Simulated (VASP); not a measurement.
# SrHgN in VASP: further runs, part 2 of 3

VASP 6.6.1.

**3. Single point, PBE**

This run uses another cell than the first one, of 38.49 Å³/atom.

INCAR

```
SYSTEM = SrHgN
ALGO     = Fast           ! electronic algorithm
EDIFF    = 1E-6           ! SCF threshold, eV
ENCUT    = 520            ! plane-wave cutoff, eV
GGA      = PE             ! functional
ISIF     = 2              ! what is computed and relaxed
ISMEAR   = 0              ! smearing method
LASPH    = .TRUE.         ! aspherical terms in the spheres
LCHARG   = .FALSE.        ! write CHGCAR
LREAL    = .FALSE.        ! projectors in reciprocal space
LWAVE    = .FALSE.        ! write WAVECAR
NBANDS   = 20             ! bands
NELM     = 60             ! most SCF steps
PREC     = Accurate       ! precision mode
SIGMA    = 0.1            ! smearing width, eV
```

KPOINTS

```
k-points
0
G
  4 4 4
  0 0 0
```

POSCAR

```
SrHgN
1.0
    5.0506555692      0.0000000000      0.0000000000
    0.0000000000      5.0704649817      0.0000000000
    0.0000000000      0.0000000000      4.5088080373
Sr Hg N
1 1 1
Direct
    0.5000000000      0.5000000000      0.0000000000
    0.0000000000      0.0000000000      0.0000000000
    0.5000000000      0.5000000000      0.5000000000
```

Potentials or basis: VASP PAW PBE potentials, release 64 (Sr_sv, Hg, N).

On the command line:

```
$ cat potpaw_PBE.64/Sr_sv/POTCAR potpaw_PBE.64/Hg/POTCAR potpaw_PBE.64/N/POTCAR > POTCAR
$ mpirun -np 1 vasp_std > vasp.out
```

OUTCAR:

```text
SYSTEM = SrHgN
   EDIFF = 1E-6
   ENCUT = 520
   GGA = PE
   ISIF = 2
   ISMEAR = 0
   LASPH = .TRUE.
   LREAL = .FALSE.
   NELM = 60
   PREC = Accurate

 ion  position               nearest neighbor table
   1  0.500  0.500  0.000-   3 2.25   3 2.25   2 3.58   2 3.58   2 3.58   2 3.58
   2  0.000  0.000  0.000-   1 3.58   1 3.58   1 3.58   1 3.58
   3  0.500  0.500  0.500-   1 2.25   1 2.25

  LATTYP: Found a simple orthorhombic cell.
 ALAT       =     4.5088080373
 B/A-ratio  =     1.1201753385
 C/A-ratio  =     1.1245688306

  Lattice vectors:

 A1 = (   0.0000000000,   0.0000000000,   4.5088080373)
 A2 = (   5.0506555692,   0.0000000000,   0.0000000000)
 A3 = (   0.0000000000,   5.0704649817,   0.0000000000)

Analysis of symmetry for initial positions (statically):
=====================================================================
 Subroutine PRICEL returns:
 Original cell was already a primitive cell.

 Routine SETGRP: Setting up the symmetry group for a
 simple orthorhombic supercell.

 Subroutine GETGRP returns: Found  8 space group operations
 (whereof  8 operations were pure point group operations)
 out of a pool of  8 trial point group operations.

The static configuration has the point symmetry D_2h.

Analysis of symmetry for dynamics (positions and initial velocities):
=====================================================================
 Subroutine PRICEL returns:
 Original cell was already a primitive cell.

 Routine SETGRP: Setting up the symmetry group for a
 simple orthorhombic supercell.

 Subroutine GETGRP returns: Found  8 space group operations
 (whereof  8 operations were pure point group operations)
 out of a pool of  8 trial point group operations.

The dynamic configuration has the point symmetry D_2h.

[... 114 lines left out ...]
   EFERMI =   0.00;   METHOD = LEGACY
   ISMEAR =     0;   SIGMA  =   0.10  broadening in eV -4-tet -1-fermi 0-gaus
   EFERMI_NEDOS =   21; number of points for ismear=-14 and -15
   IALGO  =     68    algorithm
   IMIX   =      4    mixing-type and parameters
     AMIX     =   0.40;   BMIX     =  1.00
     AMIX_MAG =   1.60;   BMIX_MAG =  1.00
  volume/ion in A,a.u.               =      38.49       259.74
  Fermi-wavevector in a.u.,A,eV,Ry     =   1.008580  1.905940 13.840302  1.017233
  Thomas-Fermi vector in A             =   2.141456
   LORBIT       =      0    0 simple, 1 ext, 2 COOP (PROOUT), +10 PAW based schemes
   GGA     = PE    functional components
   LHFCALC =     F    Hartree Fock is set to
   AEXX    =    0.0000 exact exchange contribution
   IVDW    =     0    specifies the selected vdW correction
   LEPSILON=     F    determine dielectric tensor
   LRPA    =     F    only Hartree local field effects (RPA)
 non-spin polarized calculation
 RMM-DIIS sequential band-by-band and
 Gauss-broadening in eV      SIGMA  =   0.10
  energy-cutoff  :      520.00
  volume of cell :      115.47
 maximum number of plane-waves:      3125
 NGX is ok and might be reduce to    40

 number of electron      27.0000006 magnetization

 Free energy of the ion-electron system (eV)
  ---------------------------------------------------
  ext. energy  EPLUGINS =         0.00000000
  ---------------------------------------------------
  free energy    TOTEN  =        -7.93001205 eV

  energy without entropy =       -7.91919971  energy(sigma->0) =       -7.92460588

 E-fermi :  -0.3889     XC(G=0):  -7.1410

 val. band max:       -0.5223603765   @ k =   0.5000   0.5000   0.2500
 cond. band min:      -0.3843493480   @ k =   0.0000   0.2500   0.0000
 fundamental gap:      0.1380110286
 Fermi energy:        -0.3889097140

 k-point     1 :       0.0000    0.0000    0.0000
  band No.  band energies     occupation
      1     -34.5704      2.00000
      2     -16.8136      2.00000
      3     -16.8132      2.00000
      4     -16.5905      2.00000
      5     -11.7875      2.00000
      6      -7.2961      2.00000
[... 541 lines left out ...]
     19       5.3817      0.00000
     20       6.3478      0.00000

 [... further k-points ...]

------------------------ aborting loop because EDIFF is reached ----------------------------------------

  FORCE on cell =-STRESS in cart. coord.  units (eV):
  Direction    XX          YY          ZZ          XY          YZ          ZX
  --------------------------------------------------------------------------------------
  -------------------------------------------------------------------------------------
  Total        0.2110448      0.2070725      0.3683528      0.0000000      0.0000000      0.0000000
  in kB        2.9283833      2.8732656      5.1111337      0.0000000      0.0000000      0.0000000
  external PRESSURE =       3.6375942 kB  Pullay stress =       0.0000000 kB

 VOLUME and BASIS-vectors are now :
 -----------------------------------------------------------------------------
  energy-cutoff  :      520.00
  volume of cell :      115.47
      direct lattice vectors                 reciprocal lattice vectors
     5.050655569  0.000000000  0.000000000     0.197994099  0.000000000  0.000000000
     0.000000000  5.070464982  0.000000000     0.000000000  0.197220571  0.000000000
     0.000000000  0.000000000  4.508808037     0.000000000  0.000000000  0.221788107

 POSITION                                       TOTAL-FORCE (eV/Angst)
 -----------------------------------------------------------------------------------
      2.52533      2.53523      0.00000         0.000000      0.000000      0.000000
      0.00000      0.00000      0.00000         0.000000      0.000000      0.000000
      2.52533      2.53523      2.25440         0.000000      0.000000      0.000000
 -----------------------------------------------------------------------------------
    total drift:                                0.000000     -0.000000     -0.000000

  FREE ENERGIE OF THE ION-ELECTRON SYSTEM (eV)
  ---------------------------------------------------
  free  energy   TOTEN  =        -7.9300120524 eV

  energy  without entropy=       -7.9191997143  energy(sigma->0) =       -7.92460588
```

OSZICAR:

```text
N       E                     dE             d eps       ncg     rms          rms(c)
DAV:   1     0.179658653635E+03    0.17966E+03   -0.12364E+04  1080   0.114E+03
DAV:   2     0.211071770588E+01   -0.17755E+03   -0.16984E+03  1344   0.286E+02
DAV:   3    -0.135751255945E+02   -0.15686E+02   -0.15293E+02  1604   0.723E+01
[... 14 lines left out ...]
RMM:  18    -0.793000477264E+01   -0.54067E-05   -0.74204E-05  1326   0.217E-02    0.657E-03
RMM:  19    -0.793000879514E+01   -0.40225E-05   -0.39699E-05  1175   0.142E-02    0.101E-02
RMM:  20    -0.793001059564E+01   -0.18005E-05   -0.18088E-05  1093   0.101E-02    0.318E-03
RMM:  21    -0.793001164449E+01   -0.10489E-05   -0.93687E-06   937   0.696E-03    0.421E-03
RMM:  22    -0.793001205237E+01   -0.40788E-06   -0.47772E-06   735   0.488E-03
   1 F= -.79300121E+01 E0= -.79246059E+01  d E =-.108123E-01
```

stdout:

```text
POSCAR found type information on POSCAR SrHgN
 POSCAR found :  3 types and       3 ions
 scaLAPACK will be used
 LDA part: xc-table for (Slater+PW92), standard interpolation
 POSCAR, INCAR and KPOINTS ok, starting setup
 FFT: planning ... GRIDC
 FFT: planning ... GRID_SOFT
 FFT: planning ... GRID
 WAVECAR not read
 entering main loop
WARNING in EDDRMM: call to ZHEGV failed, returncode =   6  3     15
WARNING in EDDRMM: call to ZHEGV failed, returncode =   6  3      6
WARNING in EDDRMM: call to ZHEGV failed, returncode =   8  4     17
```

Wall time 2.7 min (1 thread of Oxide Virtual Turin-like, shared host); peak memory 0.24 GiB.

What came out:

```yaml
Free_energy: -7.9300 eV
Pressure: 0.4 GPa
Band_gap_on_the_k_mesh: zero (an odd number of electrons rules out a gap without spin polarisation)
```

Stress tensor (GPa, compression positive):
```
0.29 0.00 0.00
0.00 0.29 0.00
0.00 0.00 0.51
```

Levels at points of the mesh, in eV from the Fermi level:
```
           k point  band 10  band 11  band 12  band 13  band 14  band 15  band 16  band 17  band 18  band 19
(0.00, 0.00, 0.00)    -6.64    -4.43     0.09     0.09     1.30     3.07     3.48     3.50     4.91     5.64
(0.50, 0.00, 0.00)    -6.64    -3.97     0.05     0.16     0.20     1.34     2.05     3.95     5.10     5.69
(0.00, 0.50, 0.00)    -6.64    -3.98     0.05     0.16     0.20     1.34     2.08     3.94     5.06     5.69
(0.50, 0.50, 0.00)    -6.65    -3.88    -0.46    -0.46     1.36     2.08     2.10     4.62     5.14     5.15
(0.00, 0.00, 0.50)    -6.68    -3.93    -1.49    -0.48    -0.48     1.35     3.55     3.70     3.74     5.30
(0.50, 0.00, 0.50)    -6.62    -3.38    -1.55    -1.03    -0.47     0.61     2.44     2.63     5.26     5.31
(0.00, 0.50, 0.50)    -6.62    -3.39    -1.55    -1.03    -0.46     0.61     2.47     2.62     5.26     5.28
(0.50, 0.50, 0.50)    -6.63    -3.37    -1.52    -0.74    -0.74     1.84     1.85     2.26     5.05     6.26
```

Caveat: spin-orbit coupling is left out, which moves the levels of the heavy elements.

**4. Relaxation of cell and atoms, PBE**

INCAR

```
ALGO = Fast
EDIFF = 1E-6
EDIFFG = -0.04
ENCUT = 600
GGA = PE
IBRION = 2
ISIF = 3
ISMEAR = 0
LASPH = T
LCHARG = F
LREAL = F
LWAVE = F
NELM = 100
NSW = 90
PREC = Accurate
SIGMA = 0.1
```

KPOINTS

```
k-points
0
Gamma
  4 4 4
```

POSCAR

```
SrHgN
1.0
    3.9472413400      0.0000000000      0.0000000000
    0.0000000000      3.9743918600      0.0000000000
    0.0000000000      0.0000000000      4.0048270600
Sr Hg N
1 1 1
Direct
    0.5000000000      0.5000000000      0.0000000000
    0.0000000000      0.0000000000      0.0000000000
    0.5000000000      0.5000000000      0.5000000000
```

Potentials or basis: VASP PAW PBE potentials, release 64 (Sr_sv, Hg, N).

On the command line:

```
$ cat potpaw_PBE.64/Sr_sv/POTCAR potpaw_PBE.64/Hg/POTCAR potpaw_PBE.64/N/POTCAR > POTCAR
$ mpirun -np 1 vasp_std > vasp.out
```

OUTCAR:

```text
EDIFF = 1E-6
   EDIFFG = -0.04
   ENCUT = 600
   GGA = PE
   IBRION = 2
   ISIF = 3
   ISMEAR = 0
   LASPH = T
   LREAL = F
   NELM = 100
   NSW = 90
   PREC = Accurate

 ion  position               nearest neighbor table
   1  0.500  0.500  0.000-   3 2.00   3 2.00   2 2.80   2 2.80   2 2.80   2 2.80
   2  0.000  0.000  0.000-   1 2.80   1 2.80   1 2.80   1 2.80
   3  0.500  0.500  0.500-   1 2.00   1 2.00

  LATTYP: Found a simple orthorhombic cell.
 ALAT       =     3.9472413400
 B/A-ratio  =     1.0068783532
 C/A-ratio  =     1.0145888521

  Lattice vectors:

 A1 = (   3.9472413400,   0.0000000000,   0.0000000000)
 A2 = (   0.0000000000,   3.9743918600,   0.0000000000)
 A3 = (   0.0000000000,   0.0000000000,   4.0048270600)

Analysis of symmetry for initial positions (statically):
=====================================================================
 Subroutine PRICEL returns:
 Original cell was already a primitive cell.

 Routine SETGRP: Setting up the symmetry group for a
 simple orthorhombic supercell.

 Subroutine GETGRP returns: Found  8 space group operations
 (whereof  8 operations were pure point group operations)
 out of a pool of  8 trial point group operations.

The static configuration has the point symmetry D_2h.

Analysis of symmetry for dynamics (positions and initial velocities):
=====================================================================
 Subroutine PRICEL returns:
 Original cell was already a primitive cell.

 Routine SETGRP: Setting up the symmetry group for a
 simple orthorhombic supercell.

 Subroutine GETGRP returns: Found  8 space group operations
 (whereof  8 operations were pure point group operations)
 out of a pool of  8 trial point group operations.

The dynamic configuration has the point symmetry D_2h.

 Subroutine INISYM returns: Found  8 space group operations
 (whereof  8 operations are pure point group operations),
 and found     1 'primitive' translations

[... 120 lines left out ...]
   LORBIT       =      0    0 simple, 1 ext, 2 COOP (PROOUT), +10 PAW based schemes
   GGA     = PE    functional components
   LHFCALC =     F    Hartree Fock is set to
   AEXX    =    0.0000 exact exchange contribution
   IVDW    =     0    specifies the selected vdW correction
   LEPSILON=     F    determine dielectric tensor
   LRPA    =     F    only Hartree local field effects (RPA)
 conjugate gradient relaxation of ions
 non-spin polarized calculation
 RMM-DIIS sequential band-by-band and
 Gauss-broadening in eV      SIGMA  =   0.10
  energy-cutoff  :      600.00
  volume of cell :       62.83
 maximum number of plane-waves:      2128
 NGX is ok and might be reduce to    32

--------------------------------------- Ionic step        1  -------------------------------------------

 number of electron      26.9999999 magnetization

 Free energy of the ion-electron system (eV)
  ---------------------------------------------------
  ext. energy  EPLUGINS =         0.00000000
  ---------------------------------------------------
  free energy    TOTEN  =        -5.52583284 eV

  energy without entropy =       -5.49868321  energy(sigma->0) =       -5.51225802

------------------------ aborting loop because EDIFF is reached ----------------------------------------

  FORCE on cell =-STRESS in cart. coord.  units (eV):
  Direction    XX          YY          ZZ          XY          YZ          ZX
  --------------------------------------------------------------------------------------
  -------------------------------------------------------------------------------------
  Total       10.1585060     10.2376402      8.5680424      0.0000000      0.0000000      0.0000000
  in kB      259.0551878    261.0732128    218.4962849      0.0000000      0.0000000      0.0000000
  external PRESSURE =     246.2082285 kB  Pullay stress =       0.0000000 kB
[... 24 lines left out ...]
--------------------------------------- Ionic step        2  -------------------------------------------

 number of electron      26.9999996 magnetization

 E-fermi :   0.0845     XC(G=0):  -7.8970

 val. band max:        0.0822026563   @ k =   0.0000   0.2500   0.0000
 cond. band min:       0.0874524905   @ k =   0.2500   0.0000   0.0000
 fundamental gap:      0.0052498342
 Fermi energy:         0.0845431480

 k-point     1 :       0.0000    0.0000    0.0000
  band No.  band energies     occupation
      1     -33.9860      2.00000
      2     -16.2433      2.00000
      3     -16.2417      2.00000
      4     -16.0074      2.00000
      5     -11.3649      2.00000
      6      -7.0662      2.00000
[... 729 lines left out ...]
--------------------------------------- Ionic step        9  -------------------------------------------

 number of electron      27.0000002 magnetization

 Free energy of the ion-electron system (eV)
  ---------------------------------------------------
  ext. energy  EPLUGINS =         0.00000000
  ---------------------------------------------------
  free energy    TOTEN  =        -7.85090838 eV

  energy without entropy =       -7.84073747  energy(sigma->0) =       -7.84582293

 E-fermi :  -0.3005     XC(G=0):  -7.3175

 val. band max:       -0.4204744963   @ k =   0.0000   0.5000   0.2500
 cond. band min:      -0.2954820113   @ k =   0.0000   0.5000   0.0000
 fundamental gap:      0.1249924851
 Fermi energy:        -0.3004789514

 k-point     1 :       0.0000    0.0000    0.0000
  band No.  band energies     occupation
      1     -34.4483      2.00000
      2     -16.6915      2.00000
      3     -16.6905      2.00000
      4     -16.4648      2.00000
      5     -11.7093      2.00000
      6      -7.2402      2.00000
[... 501 lines left out ...]
  FREE ENERGIE OF THE ION-ELECTRON SYSTEM (eV)
  ---------------------------------------------------
  free  energy   TOTEN  =        -7.8509083833 eV

  energy  without entropy=       -7.8407374714  energy(sigma->0) =       -7.84582293

 reached required accuracy - stopping structural energy minimisation
```

OSZICAR:

```text
N       E                     dE             d eps       ncg     rms          rms(c)
DAV:   1     0.215425220624E+03    0.21543E+03   -0.15202E+04   918   0.165E+03
DAV:   2     0.359991730890E+01   -0.21183E+03   -0.20619E+03  1085   0.380E+02
DAV:   3    -0.105602322116E+02   -0.14160E+02   -0.13434E+02  1449   0.902E+01
[... 141 lines left out ...]
RMM:   9    -0.785089803755E+01   -0.60365E-05   -0.15265E-04  1080   0.494E-02    0.809E-03
RMM:  10    -0.785090490218E+01   -0.68646E-05   -0.71841E-05   901   0.276E-02    0.145E-02
RMM:  11    -0.785090689593E+01   -0.19937E-05   -0.26843E-05   773   0.166E-02    0.649E-03
RMM:  12    -0.785090757629E+01   -0.68036E-06   -0.11512E-05   709   0.125E-02    0.813E-03
RMM:  13    -0.785090838328E+01   -0.80699E-06   -0.68963E-06   651   0.846E-03
   9 F= -.78509084E+01 E0= -.78458229E+01  d E =-.206777E-01
```

CONTCAR:

```text
SrHgN
   1.00000000000000
     4.9293611380286988   -0.0000000000000000    0.0000000000000000
    -0.0000000000000000    4.9692564462693340    0.0000000000000000
     0.0000000000000000    0.0000000000000000    4.5235711047259493
  Sr              Hg              N
     1     1     1
Direct
     0.5000000000000000    0.5000000000000000    0.0000000000000000
     0.0000000000000000    0.0000000000000000    0.0000000000000000
     0.5000000000000000    0.5000000000000000    0.5000000000000000

  0.00000000E+00  0.00000000E+00  0.00000000E+00
  0.00000000E+00  0.00000000E+00  0.00000000E+00
  0.00000000E+00  0.00000000E+00  0.00000000E+00
```

It took 6.6 min on 1 thread of Oxide Virtual Turin-like, shared host; peak memory 0.18 GiB.

What came out:

```
Free energy                           : -7.8509 eV
Relaxed volume                        : 36.94 Å³/atom
Relaxed cell                          : a = 4.929 Å, b = 4.969 Å, c = 4.524 Å, α = 90.00°, β = 90.00°, γ = 90.00°
Space group after relaxing (to 0.1 Å) : P4/mmm (No. 123)
Energy gained by relaxing             : 775.0 meV/atom
Ionic steps                           : 9
Pressure after relaxing               : -0.1 GPa
Band gap on the k mesh                : zero (an odd number of electrons rules out a gap without spin polarisation)
```

Stress tensor (GPa, compression positive):
```
-0.02  0.00  0.00
 0.00 -0.04  0.00
 0.00  0.00 -0.13
```

The path:
```csv
step,energy change (eV),largest force (eV/Å),pressure (GPa),volume (Å³)
1,0.0000,0.0000,24.62,62.83
2,-2.2035,0.0000,1.71,96.85
3,-2.1826,0.0000,-2.08,112.89
4,-2.2397,0.0000,-0.33,104.15
5,-2.2398,0.0000,-0.10,103.19
6,-2.3037,0.0000,1.19,103.87
7,-2.3044,0.0000,1.07,103.82
8,-2.3213,0.0000,0.44,107.59
9,-2.3251,0.0000,-0.06,110.81
```

Final structure:
```
CELL_PARAMETERS angstrom
4.92936 0.00000 0.00000
0.00000 4.96926 0.00000
0.00000 0.00000 4.52357
ATOMIC_POSITIONS crystal
Sr 0.50000 0.50000 0.00000
Hg 0.00000 0.00000 0.00000
N 0.50000 0.50000 0.50000
```

Caveat: the k points lie up to 0.35 Å⁻¹ apart in the final cell, too coarse for converged energies and pressures of a metal; the volume moved by over 15 % at a fixed basis, so the end points are rough; spin-orbit coupling is left out, which moves the levels of the heavy elements.

(Part 2 of 3 ends here.)

The gap in the log of VASP goes by the Fermi energy; the results here count the filled bands.